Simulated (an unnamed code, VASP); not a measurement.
One calculation of InSb, two programs

```
In Sb
1.0
    -0.06991    3.27519    3.27519
     3.27519   -0.06991    3.27519
     3.27519    3.27519   -0.06991
In Sb
1 1
Cartesian
  -0.0113 -0.0113 -0.0113
  1.6314 1.6314 1.6314
```

Change from the starting cell: epitaxial_111 strain +2.0%.

Alike in both runs: task single point; functional PBE; k mesh 6 × 6 × 6; occupations fermi-dirac, width 0.02 eV; no spin polarisation.

```csv
,VASP,unnamed code
version,VASP 6.6.1,unnamed code
potentials or method,"VASP PAW PBE potentials, release 64 (In_d, Sb_d_GW)","plane waves, PAW"
plane-wave cutoff (eV),500,420
valence electrons in the cell,28,28
```

```tsv
	VASP	unnamed code	unnamed code less VASP
pressure (GPa)	0.3	0.3	+0.04
traceless stress, the component that is largest in VASP (GPa)	0.52	0.52	-0.001
rms of the force components (eV/Å)	0.010	0.010	+0.0005
```

Atom by atom the forces differ by 0.000 eV/Å (rms over components). The functional is the same, so the differences come from potentials, cutoffs and numerics.

Spin-orbit coupling is off throughout.

Time and hardware:

|  | VASP | unnamed code |
| --- | --- | --- |
| wall time | not given | 2.1 s |
| run on | 1 core | 2 threads |
| processor | AMD EPYC 7R43 (Zen 3) | AMD EPYC 7R13 (Zen 3) |
| launch command | `mpirun -np 1 vasp_std > vasp.out` | `dft run input.yaml --threads 2 --pin off --max-ram 29491MiB --backend cpu --events-out ev --progress --plain --runs-dir out` |

Each time is that of a single run on a shared host, so it is rough. A run may also have computed things that aren't shown. The unnamed code was a development build.
